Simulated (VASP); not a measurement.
# RbZr2Si3 (R-3m) in VASP: single point with PBE

Aim: the single point of RbZr2Si3 with PBE.

All numbers are computed with VASP 6.6.1; they aren't measurements. Logs are shortened: lines on timing, memory, paths and dates and some standing lists are left out, and cuts for length are marked.

## Step 1: The cell of the first run

It takes space group R-3m (No. 166, trigonal). The conventional cell has a = 9.005 Å, b = 9.005 Å, c = 9.248 Å, α = 90.00°, β = 90.00°, γ = 120.00°. Within 4.3 Å of Rb (site symmetry -3m) lie 2 Zr at 3.26 Å and 6 Si at 4.03 Å. Zr (site symmetry 3m) has 3 Si at 2.61 Å and 1 Zr at 2.73 Å and 1 Rb at 3.26 Å within 3.4 Å. Within 3.4 Å of Si (site symmetry 2/m) lie 2 Zr at 2.61 Å.

The cell was generated, and may not be a known phase.

## Step 2: Single point, PBE

INCAR

```
PREC = Accurate ; ENCUT = 500
EDIFF = 1E-6 ; ISMEAR = 0
SIGMA = 0.2 ; LREAL = F
LASPH = T ; NELM = 120
ALGO = Normal ; ISIF = 2
LWAVE = F ; LCHARG = F
GGA = PE ; NBANDS = 32
GGA_COMPAT = F
```

KPOINTS

```
regular mesh
0
Gamma
  3 3 3
```

POSCAR

```
RbZr2Si3
1.0
    4.5023205914      2.5994160054      3.0827030466
   -4.5023205914      2.5994160054      3.0827030466
    0.0000000000     -5.1988320109      3.0827030466
Rb Zr Si
1 2 3
Direct
    0.5000000000      0.5000000000      0.5000000000
    0.8522047307      0.8522047307      0.8522047307
    0.1477952693      0.1477952693      0.1477952693
    0.0000000000      0.5000000000      0.0000000000
    0.0000000000      0.0000000000      0.5000000000
    0.5000000000      0.0000000000      0.0000000000
```

Potentials or basis: VASP PAW PBE potentials, release 64 (Rb_sv, Zr_sv, Si).

Run with:

```console
$ cat potpaw_PBE.64/Rb_sv/POTCAR potpaw_PBE.64/Zr_sv/POTCAR potpaw_PBE.64/Si/POTCAR > POTCAR
$ mpirun -np 1 vasp_std > vasp.out
```

OUTCAR:

```text
PREC = Accurate
   ENCUT = 500
   EDIFF = 1E-6
   ISMEAR = 0
   LREAL = F
   LASPH = T
   NELM = 120
   ISIF = 2
   GGA = PE

 ion  position               nearest neighbor table
   1  0.500  0.500  0.500-   2 3.26   3 3.26   5 4.03   5 4.03   6 4.03   6 4.03   4 4.03   4 4.03

   2  0.852  0.852  0.852-   4 2.61   6 2.61   5 2.61   3 2.73   1 3.26
   3  0.148  0.148  0.148-   4 2.61   6 2.61   5 2.61   2 2.73   1 3.26
   4  0.000  0.500  0.000-   2 2.61   3 2.61   1 4.03   1 4.03
   5  0.000  0.000  0.500-   2 2.61   3 2.61   1 4.03   1 4.03
   6  0.500  0.000  0.000-   2 2.61   3 2.61   1 4.03   1 4.03

  LATTYP: Found a trigonal (rhomboedric) cell.
 ALAT       =     6.0440807697
 COS(alpha) =    -0.1097938378

  Lattice vectors:

 A1 = (   4.5023205914,   2.5994160054,   3.0827030466)
 A2 = (  -4.5023205914,   2.5994160054,   3.0827030466)
 A3 = (   0.0000000000,  -5.1988320109,   3.0827030466)

Analysis of symmetry for initial positions (statically):
=====================================================================
 Subroutine PRICEL returns:
 Original cell was already a primitive cell.

 Routine SETGRP: Setting up the symmetry group for a
 trigonal (rhombohedral) supercell.

 Subroutine GETGRP returns: Found 12 space group operations
 (whereof 12 operations were pure point group operations)
 out of a pool of 12 trial point group operations.

The static configuration has the point symmetry D_3d.

Analysis of symmetry for dynamics (positions and initial velocities):
=====================================================================
 Subroutine PRICEL returns:
 Original cell was already a primitive cell.

 Routine SETGRP: Setting up the symmetry group for a
 trigonal (rhombohedral) supercell.

 Subroutine GETGRP returns: Found 12 space group operations
 (whereof 12 operations were pure point group operations)
 out of a pool of 12 trial point group operations.

The dynamic configuration has the point symmetry D_3d.

 Subroutine INISYM returns: Found 12 space group operations
 (whereof 12 operations are pure point group operations),
 and found     1 'primitive' translations

----------------------------------------------------------------------------------------

                                     Primitive cell

  volume of cell :     216.4687

  direct lattice vectors                    reciprocal lattice vectors
     4.502320591  2.599416005  3.082703047     0.111053842  0.064116966  0.108130212
    -4.502320591  2.599416005  3.082703047    -0.111053842  0.064116966  0.108130212
     0.000000000 -5.198832011  3.082703047     0.000000000 -0.128233931  0.108130212

  length of vectors
     6.044080770  6.044080770  6.044080770     0.167738141  0.167738141  0.167738141

  position of ions in fractional coordinates (direct lattice)
     0.500000000  0.500000000  0.500000000
     0.852204731  0.852204731  0.852204731
     0.147795269  0.147795269  0.147795269
     0.000000000  0.500000000  1.000000000
     1.000000000  1.000000000  0.500000000
     0.500000000  0.000000000  1.000000000

  ion indices of the primitive-cell ions
   primitive index   ion index
                 1           1
                 2           2
                 3           3
                 4           4
                 5           5
                 6           6

----------------------------------------------------------------------------------------

 KPOINTS: regular mesh

Automatic generation of k-mesh.
 Grid dimensions read from file:
 generate k-points for:    3    3    3

 Generating k-lattice:

  Cartesian coordinates                     Fractional coordinates (reciprocal lattice)
     0.037017947  0.021372322  0.036043404     0.333333333 -0.000000000 -0.000000000
    -0.037017947  0.021372322  0.036043404    -0.000000000  0.333333333 -0.000000000
     0.000000000 -0.042744644  0.036043404    -0.000000000 -0.000000000  0.333333333

  Length of vectors
     0.055912714  0.055912714  0.055912714

  Shift w.r.t. Gamma in fractional coordinates (k-lattice)
     0.000000000  0.000000000  0.000000000

 Subroutine IBZKPT returns following result:
 ===========================================

 Found      6 irreducible k-points:

 Following reciprocal coordinates:
            Coordinates               Weight
  0.000000  0.000000  0.000000      1.000000
  0.333333 -0.000000  0.000000      6.000000
  0.333333  0.333333  0.000000      6.000000
 -0.333333  0.333333  0.000000      6.000000
  0.333333  0.333333  0.333333      2.000000
 -0.333333  0.333333  0.333333      6.000000
   k-points           NKPTS =      6   k-points in BZ     NKDIM =      6   number of bands    NBANDS=     32
   number of dos      NEDOS =    301   number of ions     NIONS =      6
   total plane-waves  NPLWV = 110592
   dimension x,y,z NGX =    48 NGY =   48 NGZ =   48
   dimension x,y,z NGXF=    96 NGYF=   96 NGZF=   96
   ions per type =               1   2   3
   NGX,Y,Z   is equivalent  to a cutoff of  13.20, 13.20, 13.20 a.u.
   NGXF,Y,Z  is equivalent  to a cutoff of  26.41, 26.41, 26.41 a.u.
 SYSTEM =  unknown system
   PREC   = accura    normal or accurate (medium, high low for compatibility)
   ISTART =      0    job   : 0-new  1-cont  2-samecut
   ICHARG =      2    charge: 1-file 2-atom 10-const
   ISPIN  =      1    spin polarized calculation?
   LNONCOLLINEAR =      F non collinear calculations
   LSORBIT =      F    spin-orbit coupling
   LASPH  =      T    aspherical Exc in radial PAW
   ENCUT  =  500.0 eV  36.75 Ry    6.06 a.u.  11.02 11.02 11.02*2*pi/ulx,y,z
   NELM   =    120;   NELMIN=  2; NELMDL= -5     # of ELM steps
   EDIFF  = 0.1E-05   stopping-criterion for ELM
   LREAL  =      F    real-space projection
   EDIFFG = 0.1E-04   stopping-criterion for IOM
   NSW    =      0    number of steps for IOM
   IBRION =     -1    ionic relax: 0-MD 1-quasi-New 2-CG
   NFREE  =      0    steps in history (QN), initial steepest desc. (CG)
   ISIF   =      2    stress and relaxation
   ISYM   =      2    0-nonsym 1-usesym 2-fastsym
   POTIM  = 0.5000    time-step for ionic-motion
   TEBEG  =    0.0;   TEEND  =   0.0 temperature during run
   PSTRESS=    0.0 pullay stress
   NELECT =      45.0000    total number of electrons
   NUPDOWN=      -1.0000    fix difference up-down
   EMIN   =  10.00;   EMAX   =-10.00  energy-range for DOS
   EFERMI =   0.00;   METHOD = LEGACY
   ISMEAR =     0;   SIGMA  =   0.20  broadening in eV -4-tet -1-fermi 0-gaus
   EFERMI_NEDOS =   21; number of points for ismear=-14 and -15
   IALGO  =     38    algorithm
   IMIX   =      4    mixing-type and parameters
     AMIX     =   0.40;   BMIX     =  1.00
     AMIX_MAG =   1.60;   BMIX_MAG =  1.00
  volume/ion in A,a.u.               =      36.08       243.47
  Fermi-wavevector in a.u.,A,eV,Ry     =   0.969797  1.832650 12.796351  0.940505
  Thomas-Fermi vector in A             =   2.099879
   LORBIT       =      0    0 simple, 1 ext, 2 COOP (PROOUT), +10 PAW based schemes
   GGA     = PE    functional components
   LHFCALC =     F    Hartree Fock is set to
   AEXX    =    0.0000 exact exchange contribution
   IVDW    =     0    specifies the selected vdW correction
   LEPSILON=     F    determine dielectric tensor
   LRPA    =     F    only Hartree local field effects (RPA)
 non-spin polarized calculation
 Gauss-broadening in eV      SIGMA  =   0.20
  energy-cutoff  :      500.00
  volume of cell :      216.47
 maximum number of plane-waves:      5520
 NGX is ok and might be reduce to    48

 number of electron      45.0000000 magnetization

 Free energy of the ion-electron system (eV)
  ---------------------------------------------------
  ext. energy  EPLUGINS =         0.00000000
  ---------------------------------------------------
  free energy    TOTEN  =       -28.44412405 eV

  energy without entropy =      -28.20954274  energy(sigma->0) =      -28.32683340

 E-fermi :   2.1941     XC(G=0):  -7.8831

 val. band max:        2.1874086178   @ k =   0.3333  -0.0000   0.0000
 cond. band min:       2.2247326898   @ k =   0.3333  -0.0000   0.0000
 fundamental gap:      0.0373240719
 Fermi energy:         2.1940506108

 k-point     1 :       0.0000    0.0000    0.0000
  band No.  band energies     occupation
      1     -46.0842      2.00000
      2     -45.9484      2.00000
      3     -25.2629      2.00000
      4     -24.7272      2.00000
      5     -24.1162      2.00000
      6     -24.1162      2.00000
[... 24 lines left out ...]
     31       5.5866      0.00000
     32       5.5866      0.00000

 k-point     2 :       0.3333   -0.0000    0.0000
  band No.  band energies     occupation
      1     -46.0841      2.00000
      2     -45.9485      2.00000
      3     -25.2527      2.00000
      4     -24.7458      2.00000
      5     -24.1196      2.00000
      6     -24.1161      2.00000
[... 24 lines left out ...]
     31       5.5311      0.00000
     32       5.8238      0.00000

 k-point     3 :       0.3333    0.3333    0.0000
  band No.  band energies     occupation
      1     -46.0840      2.00000
      2     -45.9485      2.00000
      3     -25.2527      2.00000
      4     -24.7459      2.00000
      5     -24.1214      2.00000
      6     -24.1178      2.00000
[... 24 lines left out ...]
     31       5.6480      0.00000
     32       6.0654      0.00000

 k-point     4 :      -0.3333    0.3333    0.0000
  band No.  band energies     occupation
      1     -46.0840      2.00000
      2     -45.9485      2.00000
      3     -25.2628      2.00000
      4     -24.7274      2.00000
      5     -24.1214      2.00000
      6     -24.1178      2.00000
[... 24 lines left out ...]
     31       5.6721      0.00000
     32       6.3366      0.00000

 k-point     5 :       0.3333    0.3333    0.3333
  band No.  band energies     occupation
      1     -46.0840      2.00000
      2     -45.9486      2.00000
      3     -25.2627      2.00000
      4     -24.7274      2.00000
      5     -24.1213      2.00000
      6     -24.1213      2.00000
[... 24 lines left out ...]
     31       6.1519      0.00000
     32       6.1519      0.00000

 k-point     6 :      -0.3333    0.3333    0.3333
  band No.  band energies     occupation
      1     -46.0840      2.00000
      2     -45.9486      2.00000
      3     -25.2526      2.00000
      4     -24.7460      2.00000
      5     -24.1213      2.00000
      6     -24.1212      2.00000
[... 24 lines left out ...]
     31       6.1955      0.00000
     32       6.2472      0.00000

------------------------ aborting loop because EDIFF is reached ----------------------------------------

  FORCE on cell =-STRESS in cart. coord.  units (eV):
  Direction    XX          YY          ZZ          XY          YZ          ZX
  --------------------------------------------------------------------------------------
  -------------------------------------------------------------------------------------
  Total        0.0743692      0.0743692      0.3547258      0.0000000     -0.0000000      0.0000000
  in kB        0.5504384      0.5504384      2.6254769      0.0000000     -0.0000000      0.0000000
  external PRESSURE =       1.2421179 kB  Pullay stress =       0.0000000 kB

 VOLUME and BASIS-vectors are now :
 -----------------------------------------------------------------------------
  energy-cutoff  :      500.00
  volume of cell :      216.47
      direct lattice vectors                 reciprocal lattice vectors
     4.502320591  2.599416005  3.082703047     0.111053842  0.064116966  0.108130212
    -4.502320591  2.599416005  3.082703047    -0.111053842  0.064116966  0.108130212
     0.000000000 -5.198832011  3.082703047     0.000000000 -0.128233931  0.108130212

 POSITION                                       TOTAL-FORCE (eV/Angst)
 -----------------------------------------------------------------------------------
      0.00000     -0.00000      4.62405         0.000000     -0.000000     -0.000000
      0.00000     -0.00000      7.88128         0.000000      0.000000     -0.027581
      0.00000     -0.00000      1.36683         0.000000     -0.000000      0.027581
     -2.25116      1.29971      1.54135         0.000000     -0.000000      0.000000
      0.00000     -2.59942      1.54135        -0.000000     -0.000000      0.000000
      2.25116      1.29971      1.54135         0.000000     -0.000000     -0.000000
 -----------------------------------------------------------------------------------
    total drift:                               -0.000000      0.000000      0.000000

  FREE ENERGIE OF THE ION-ELECTRON SYSTEM (eV)
  ---------------------------------------------------
  free  energy   TOTEN  =       -28.4441240475 eV

  energy  without entropy=      -28.2095427425  energy(sigma->0) =      -28.32683340
```

Run time: 57 s. Hardware: 1 thread of Intel Xeon 8481C, shared host; peak memory 0.33 GiB.

What came out:

```yaml
Free_energy: -28.4441 eV
Pressure: 0.1 GPa
Largest_force: 0.028 eV/Å
Band_gap_on_the_k_mesh: zero (an odd number of electrons rules out a gap without spin polarisation)
```

Forces in eV/Å, atoms in the order of the input:
```
Rb   0.000  0.000  0.000
Zr   0.000  0.000 -0.028
Zr   0.000  0.000  0.028
Si   0.000  0.000  0.000
Si   0.000  0.000  0.000
Si   0.000  0.000  0.000
```

Levels at points of the mesh, in eV from the Fermi level:
| k point | band 20 | band 21 | band 22 | band 23 | band 24 | band 25 |
| --- | --- | --- | --- | --- | --- | --- |
| (0.00, 0.00, 0.00) | -0.57 | -0.36 | 0.38 | 0.38 | 0.56 | 1.08 |

Caveat: an odd number of electrons without spin polarisation forces a metal; a magnetic or distorted state may lie lower.

The gap in the log of VASP goes by the Fermi energy; the results here count the filled bands.